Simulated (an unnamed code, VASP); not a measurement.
## W2N: VASP beside the unnamed code

```
W N
1.0
     2.80541    0.00000    0.00000
    -1.40271    2.42956    0.00000
     0.00000    0.00000   17.46067
W N
6 3
Direct
  0.00000 0.00000 0.07582
  0.00000 0.00000 0.92418
  0.33333 0.66667 0.26217
  0.66667 0.33333 0.73783
  0.33333 0.66667 0.41773
  0.66667 0.33333 0.58227
  0.00000 0.00000 0.50000
  0.33333 0.66667 0.15028
  0.66667 0.33333 0.84972
```

Alike in both runs: functional PBEsol; k mesh 15 × 15 × 2; occupations fermi-dirac, width 0.15 eV; no spin polarisation.

The unnamed code relaxed the structure, and its values are those at the end. VASP's run is a single point on that final structure, the one shown.

|  | VASP | unnamed code |
| --- | --- | --- |
| version | VASP 6.6.1 | unnamed code |
| potentials or method | VASP PAW PBE potentials, release 64 (W_sv, N) | scalar-relativistic, plane waves, PAW |
| plane-wave cutoff (eV) | 600 | 420 |
| valence electrons in the cell | 99 | 99 |

|  | VASP | unnamed code | unnamed code less VASP |
| --- | --- | --- | --- |
| gap on the k mesh at the Fermi level (eV) | none | none | - |
| pressure (GPa) | 1.0 | 0.0 | -1.03 |
| rms of the force components (eV/Å) | 0.040 | 0.000 | -0.0395 |

VASP's potentials were made for PBE, not for PBEsol, and the unnamed code warns of the same on its side. A gap of «none» marks a metal or a gap that the smearing closes. With one functional, cell and mesh, what is left measures potentials, basis and numerics.

Neither program's run includes spin-orbit coupling.

Cost of the runs:

- unnamed code: 11 s of wall time on 8 threads of an Intel Xeon 6975P-C (Granite Rapids), started by `dft run input.yaml --threads 8 --pin off --max-ram 24576MiB --backend cpu --events-out ev --progress --plain --runs-dir out`.

Each run was timed once on a host shared with other jobs, which can slow it. The unnamed code's time covers its whole relaxation, of 6 steps. The unnamed code was a development build. These times show the scale of the cost.
